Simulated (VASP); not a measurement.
Set up this calculation in VASP 6.6.1, as the native input.

```
Task                   : single point
Functional             : PBE
Potentials or basis    : VASP PAW PBE potentials, release 64 (La, Mn_pv)
Cutoff                 : 520 eV
k mesh                 : 8 × 8 × 8
Occupations            : gaussian, width 0.05 eV
Spin                   : collinear spin, ferromagnetic start
Starting moments       : [0.0, 0.5, 0.5, 0.5] μB
Dipole correction      : no
Further INCAR settings : ALGO = Fast; EDIFF = 1e-06; NBANDS = 37
```

The structure of LaMn3 lies in POSCAR:

```
LaMn3
1.0
    4.1647419280      0.0000000000      0.0000000000
    0.0000000000      4.1647419280      0.0000000000
    0.0000000000      0.0000000000      4.1647419280
La Mn
1 3
Direct
    0.0000000000      0.0000000000      0.0000000000
    0.0000000000      0.5000000000      0.5000000000
    0.5000000000      0.5000000000      0.0000000000
    0.5000000000      0.0000000000      0.5000000000
```

The input as run:

INCAR

```
SYSTEM = LaMn3
PREC = Accurate
ENCUT = 520
EDIFF = 1E-6
ISMEAR = 0
SIGMA = 0.05
LREAL = .FALSE.
LASPH = .TRUE.
NELM = 150
ALGO = Fast
ISIF = 2
LWAVE = .FALSE.
LCHARG = .TRUE.
ISPIN = 2
MAGMOM = 0 0.5 0.5 0.5
LORBIT = 11
LMAXMIX = 6
GGA = PE
LELF = .TRUE.
LVHAR = .TRUE.
NBANDS = 37
```

KPOINTS

```
regular mesh
0
G
  8 8 8
  0 0 0
```

Potentials or basis: VASP PAW PBE potentials, release 64 (La, Mn_pv).

The run is started by

```bash
$ cat potpaw_PBE.64/La/POTCAR potpaw_PBE.64/Mn_pv/POTCAR > POTCAR
$ mpirun -np 1 vasp_std > vasp.out
```

It gave:

| Property | Result |
| --- | --- |
| Pressure | -10.3 GPa |
| Net moment | 0.24 μB per cell |
| Site moments | La +0.06; Mn +0.04 μB |
| Valence electrons inside the program's atomic spheres | La 8.89; Mn 11.56 |

Caveat: the cell stands under tension.

It took 9.2 min on 1 thread of Intel(R) Xeon(R) Platinum 8375C CPU @ 2.90GHz (Ice Lake), on a shared host, peak memory 0.31 GiB.
